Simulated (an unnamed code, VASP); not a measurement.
Two plane-wave programs on CdS

```xyz
2
Lattice="0.0000 2.7549 2.7549 2.7549 0.0000 2.7549 2.7549 2.7549 0.0000" Properties=species:S:1:pos:R:3 pbc="T T T"
Cd    0.0000    0.0000    0.0000
S     2.7549    2.7549    2.7549
```

Alike in both runs: task single point; functional PBEsol; k mesh 12 × 12 × 12; occupations gaussian, width 0.05 eV; no spin polarisation.

|  | VASP | unnamed code |
| --- | --- | --- |
| version | VASP 6.6.1 | unnamed code |
| potentials or method | VASP PAW PBE potentials, release 64 (Cd, S) | scalar-relativistic, plane waves, PAW |
| plane-wave cutoff (eV) | 500 | 420 |
| valence electrons in the cell | 18 | 26 |

VASP gave:

* gap on the k mesh at the Fermi level (eV): 0.13
* least direct gap on the mesh (eV): 1.40
* pressure (GPa): -4.1

Problem. Estimate the unnamed code's values.

Solution. gap on the k mesh at the Fermi level (eV): 0.14; least direct gap on the mesh (eV): 1.43; pressure (GPa): -4.5.

VASP's potentials were made for PBE, not for PBEsol. VASP's potentials hold 18 valence electrons a cell and the unnamed code's 26, so a difference there can come from the potentials and not from the codes.

Cost of the runs:

|  | VASP | unnamed code |
| --- | --- | --- |
| wall time | not given | 4.8 s |
| run on | 1 core | 1 thread |
| processor | AMD EPYC 7R43 (Zen 3) | not recorded |
| launch command | `mpirun -np 1 vasp_std > vasp.out` | `dft run input.yaml --threads 1 --pin off --max-ram 1331MiB --backend cpu --events-out ev --progress --plain --runs-dir out` |

Each time is that of a single run on a host shared with other jobs, which can slow it. A time includes anything else that the run computed. The unnamed code was a development build. These times show the scale of the cost.
